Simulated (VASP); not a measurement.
# HfC5 (P4/mmm) in VASP: single point with PBE

Aim: the single point of HfC5 with PBE.

Everything below comes from runs of VASP 6.6.1. Logs are shortened: lines on timing, memory, paths and dates and some standing lists are left out, and cuts for length are marked.

## Step 1: The cell of the first run

It takes space group P4/mmm (No. 123, tetragonal). Conventional cell: a = 4.852 Å, b = 4.852 Å, c = 3.807 Å, α = 90.00°, β = 90.00°, γ = 90.00°. Hf (site symmetry 4/mmm) has 4 C at 2.32 Å within 3.1 Å. C (site symmetry m2m) has 2 C at 1.57 Å within 2.1 Å. C (site symmetry 4/mmm) has 8 C at 2.20 Å within 2.9 Å.

The cell was generated, and may not be a known phase.

## Step 2: Single point, PBE

INCAR

```
SYSTEM = HfC5
ALGO = Normal
EDIFF = 1E-6
ENCUT = 600
GGA = PE
GGA_COMPAT = .FALSE.
ISIF = 2
ISMEAR = 0
LASPH = .TRUE.
LCHARG = .TRUE.
LELF = .TRUE.
LREAL = .FALSE.
LVHAR = .TRUE.
LWAVE = .FALSE.
NBANDS = 24
NELM = 120
PREC = Accurate
SIGMA = 0.1
```

KPOINTS

```
k-points
0
G
  4 4 4
  0 0 0
```

POSCAR

```
HfC5
1.0
    4.8517926900      0.0000000000      0.0000000000
    0.0000000000      4.8517926900      0.0000000000
    0.0000000000      0.0000000000      3.8065335300
Hf C
1 5
Direct
    0.5000000000      0.5000000000      0.5000000000
    0.8386404700      0.8386404700      0.5000000000
    0.1613595300      0.1613595300      0.5000000000
    0.1613595300      0.8386404700      0.5000000000
    0.8386404700      0.1613595300      0.5000000000
    0.0000000000      0.0000000000      0.0000000000
```

Potentials or basis: VASP PAW PBE potentials, release 64 (Hf_pv, C).

The run is started by

```console
$ cat potpaw_PBE.64/Hf_pv/POTCAR potpaw_PBE.64/C/POTCAR > POTCAR
$ mpirun -np 1 vasp_std > vasp.out
```

OUTCAR:

```text
SYSTEM = HfC5
   EDIFF = 1E-6
   ENCUT = 600
   GGA = PE
   ISIF = 2
   ISMEAR = 0
   LASPH = .TRUE.
   LREAL = .FALSE.
   NELM = 120
   PREC = Accurate

 ion  position               nearest neighbor table
   1  0.500  0.500  0.500-   2 2.32   3 2.32   4 2.32   5 2.32
   2  0.839  0.839  0.500-   4 1.57   5 1.57   1 2.32
   3  0.161  0.161  0.500-   4 1.57   5 1.57   1 2.32
   4  0.161  0.839  0.500-   2 1.57   3 1.57   1 2.32
   5  0.839  0.161  0.500-   2 1.57   3 1.57   1 2.32
   6  0.000  0.000  0.000-

  LATTYP: Found a simple tetragonal cell.
 ALAT       =     4.8517926900
 C/A-ratio  =     0.7845622790

  Lattice vectors:

 A1 = (   4.8517926900,   0.0000000000,   0.0000000000)
 A2 = (   0.0000000000,   4.8517926900,   0.0000000000)
 A3 = (   0.0000000000,   0.0000000000,   3.8065335300)

Analysis of symmetry for initial positions (statically):
=====================================================================
 Subroutine PRICEL returns:
 Original cell was already a primitive cell.

 Routine SETGRP: Setting up the symmetry group for a
 simple tetragonal supercell.

 Subroutine GETGRP returns: Found 16 space group operations
 (whereof 16 operations were pure point group operations)
 out of a pool of 16 trial point group operations.

The static configuration has the point symmetry D_4h.

Analysis of symmetry for dynamics (positions and initial velocities):
=====================================================================
 Subroutine PRICEL returns:
 Original cell was already a primitive cell.

 Routine SETGRP: Setting up the symmetry group for a
 simple tetragonal supercell.

 Subroutine GETGRP returns: Found 16 space group operations
 (whereof 16 operations were pure point group operations)
 out of a pool of 16 trial point group operations.

The dynamic configuration has the point symmetry D_4h.

 Subroutine INISYM returns: Found 16 space group operations
 (whereof 16 operations are pure point group operations),
 and found     1 'primitive' translations

----------------------------------------------------------------------------------------

                                     Primitive cell

[... 89 lines left out ...]
   ENCUT  =  600.0 eV  44.10 Ry    6.64 a.u.   9.69  9.69  7.60*2*pi/ulx,y,z
   NELM   =    120;   NELMIN=  2; NELMDL= -5     # of ELM steps
   EDIFF  = 0.1E-05   stopping-criterion for ELM
   LREAL  =      F    real-space projection
   EDIFFG = 0.1E-04   stopping-criterion for IOM
   NSW    =      0    number of steps for IOM
   IBRION =     -1    ionic relax: 0-MD 1-quasi-New 2-CG
   NFREE  =      0    steps in history (QN), initial steepest desc. (CG)
   ISIF   =      2    stress and relaxation
   ISYM   =      2    0-nonsym 1-usesym 2-fastsym
   POTIM  = 0.5000    time-step for ionic-motion
   TEBEG  =    0.0;   TEEND  =   0.0 temperature during run
   PSTRESS=    0.0 pullay stress
   NELECT =      30.0000    total number of electrons
   NUPDOWN=      -1.0000    fix difference up-down
   EMIN   =  10.00;   EMAX   =-10.00  energy-range for DOS
   EFERMI =   0.00;   METHOD = LEGACY
   ISMEAR =     0;   SIGMA  =   0.10  broadening in eV -4-tet -1-fermi 0-gaus
   EFERMI_NEDOS =   21; number of points for ismear=-14 and -15
   IALGO  =     38    algorithm
   IMIX   =      4    mixing-type and parameters
     AMIX     =   0.40;   BMIX     =  1.00
     AMIX_MAG =   1.60;   BMIX_MAG =  1.00
  volume/ion in A,a.u.               =      14.93       100.78
  Fermi-wavevector in a.u.,A,eV,Ry     =   1.136765  2.148174 17.581907  1.292234
  Thomas-Fermi vector in A             =   2.273470
   LORBIT       =      0    0 simple, 1 ext, 2 COOP (PROOUT), +10 PAW based schemes
   GGA     = PE    functional components
   LHFCALC =     F    Hartree Fock is set to
   AEXX    =    0.0000 exact exchange contribution
   IVDW    =     0    specifies the selected vdW correction
   LEPSILON=     F    determine dielectric tensor
   LRPA    =     F    only Hartree local field effects (RPA)
 non-spin polarized calculation
 Gauss-broadening in eV      SIGMA  =   0.10
  energy-cutoff  :      600.00
  volume of cell :       89.61
 maximum number of plane-waves:      3008
 NGX is ok and might be reduce to    40

 number of electron      30.0000001 magnetization

 Free energy of the ion-electron system (eV)
  ---------------------------------------------------
  ext. energy  EPLUGINS =         0.00000000
  ---------------------------------------------------
  free energy    TOTEN  =       -43.67484662 eV

  energy without entropy =      -43.65330933  energy(sigma->0) =      -43.66407798

 E-fermi :   2.4072     XC(G=0):  -9.3972

 val. band max:        2.3880082205   @ k =   0.5000   0.2500   0.0000
 cond. band min:       2.4112974780   @ k =   0.5000   0.2500   0.5000
 fundamental gap:      0.0232892575
 Fermi energy:         2.4072439724

 k-point     1 :       0.0000    0.0000    0.0000
  band No.  band energies     occupation
      1     -29.2177      2.00000
      2     -28.8448      2.00000
      3     -28.8448      2.00000
      4     -14.7515      2.00000
      5      -7.5208      2.00000
      6      -7.5208      2.00000
[... 475 lines left out ...]
     23       7.9305      0.00000
     24       8.3067      0.00000

------------------------ aborting loop because EDIFF is reached ----------------------------------------

  FORCE on cell =-STRESS in cart. coord.  units (eV):
  Direction    XX          YY          ZZ          XY          YZ          ZX
  --------------------------------------------------------------------------------------
  -------------------------------------------------------------------------------------
  Total       -6.8187877     -6.8187877     -5.9862322      0.0000000      0.0000000      0.0000000
  in kB     -121.9224332   -121.9224332   -107.0360341      0.0000000      0.0000000      0.0000000
  external PRESSURE =    -116.9603001 kB  Pullay stress =       0.0000000 kB

 VOLUME and BASIS-vectors are now :
 -----------------------------------------------------------------------------
  energy-cutoff  :      600.00
  volume of cell :       89.61
      direct lattice vectors                 reciprocal lattice vectors
     4.851792690  0.000000000  0.000000000     0.206109383  0.000000000  0.000000000
     0.000000000  4.851792690  0.000000000     0.000000000  0.206109383  0.000000000
     0.000000000  0.000000000  3.806533530     0.000000000  0.000000000  0.262706211

 POSITION                                       TOTAL-FORCE (eV/Angst)
 -----------------------------------------------------------------------------------
      2.42590      2.42590      1.90327         0.000000      0.000000      0.000000
      4.06891      4.06891      1.90327         1.000898      1.000898      0.000000
      0.78288      0.78288      1.90327        -1.000898     -1.000898      0.000000
      0.78288      4.06891      1.90327        -1.000898      1.000898      0.000000
      4.06891      0.78288      1.90327         1.000898     -1.000898     -0.000000
      0.00000      0.00000      0.00000         0.000000      0.000000      0.000000
 -----------------------------------------------------------------------------------
    total drift:                               -0.000000      0.000000      0.000000

  FREE ENERGIE OF THE ION-ELECTRON SYSTEM (eV)
  ---------------------------------------------------
  free  energy   TOTEN  =       -43.6748466219 eV

  energy  without entropy=      -43.6533093335  energy(sigma->0) =      -43.66407798
```

Wall time 27 s (1 thread of Intel Xeon 8481C, shared host); peak memory 0.23 GiB.

Results:

| Item | Value |
| --- | --- |
| Free energy | -43.6748 eV |
| Pressure | -11.7 GPa |
| Largest force | 1.415 eV/Å |
| Band gap on the k mesh | zero (bands 15 and 16 overlap by 0.90 eV) |

Forces on the atoms (eV/Å):
```
Hf   0.000  0.000  0.000
C    1.001  1.001  0.000
C   -1.001 -1.001  0.000
C   -1.001  1.001  0.000
C    1.001 -1.001  0.000
C    0.000  0.000  0.000
```

Levels at points of the mesh, in eV from the Fermi level:
```csv
k point,band 13,band 14,band 15,band 16,band 17,band 18
"(0.00, 0.00, 0.00)",-0.67,-0.67,-0.10,-0.10,0.46,0.46
"(0.50, 0.00, 0.00)",-2.02,-1.06,0.17,0.42,0.43,0.64
"(0.50, 0.50, 0.00)",-0.44,-0.44,-0.23,-0.23,0.29,0.29
"(0.00, 0.00, 0.50)",-0.40,-0.40,-0.21,1.42,1.42,1.68
"(0.50, 0.00, 0.50)",-2.49,-1.91,-0.57,0.20,1.51,1.70
"(0.50, 0.50, 0.50)",0.05,0.05,0.66,1.06,1.50,1.50
```

Caveat: the k points lie up to 0.41 Å⁻¹ apart, too coarse for converged energies and pressures of a metal; spin-orbit coupling is left out, which moves the levels of the heavy elements; forces of over 1 eV/Å act on the atoms, so gaps and moduli don't describe the material at rest.

The gap in the log of VASP goes by the Fermi energy; the results here count the filled bands.